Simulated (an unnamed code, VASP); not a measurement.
**LiSi3N2 in VASP and in the unnamed code**

```
CELL_PARAMETERS angstrom
5.35871 0.00000 0.00000
-2.67935 4.64078 0.00000
0.00000 0.00000 2.79391
ATOMIC_POSITIONS crystal
Li 0.00000 0.00000 0.00000
Si 0.00000 0.50000 0.50000
Si 0.50000 0.00000 0.50000
Si 0.50000 0.50000 0.50000
N 0.66667 0.33333 0.00000
N 0.33333 0.66667 0.00000
```

Change from the starting cell: species swapped into the NdB2Ru3 type (P6/mmm, No. 191).

Alike in both runs: task relaxation of cell and atoms; functional PBE; k mesh 12 × 12 × 14; occupations gaussian, width 0.1 eV; no spin polarisation.

|  | VASP | unnamed code |
| --- | --- | --- |
| version | VASP 6.6.1 | unnamed code |
| potentials or method | VASP PAW PBE potentials, release 64 (Li_sv, Si, N) | scalar-relativistic, plane waves, PAW |
| plane-wave cutoff (eV) | 600 | 420 |
| valence electrons in the cell | 25 | 25 |

The unnamed code gave:

```
gap on the k mesh at the Fermi level, each at its own relaxed structure (eV)  : none
relaxed volume (Å³/atom)                                                      : 11.52
relaxed length of the cell vector where the two differ most in proportion (Å) : 5.335
```

Question: Estimate VASP's values.

Answer: gap on the k mesh at the Fermi level, each at its own relaxed structure (eV): none; relaxed volume (Å³/atom): 11.51; relaxed length of the cell vector where the two differ most in proportion (Å): 5.332.

A gap of «none» marks a metal or a gap that the smearing closes.

Noted on VASP's run: the cutoff is under 1.25 times that of the potentials, so the pressure is a little rough.

Cost of the runs:

- unnamed code: 91 s of wall time on 1 thread of an AMD EPYC (Zen 3), started by `dft run input.yaml --threads 1 --pin off --max-ram 2560MiB --backend cpu --events-out ev --progress --plain --runs-dir out`.

Each run was timed once on a shared host, so it is rough. The unnamed code's time covers its whole relaxation, of 4 steps. The unnamed code was a development build. These times show the scale of the cost.
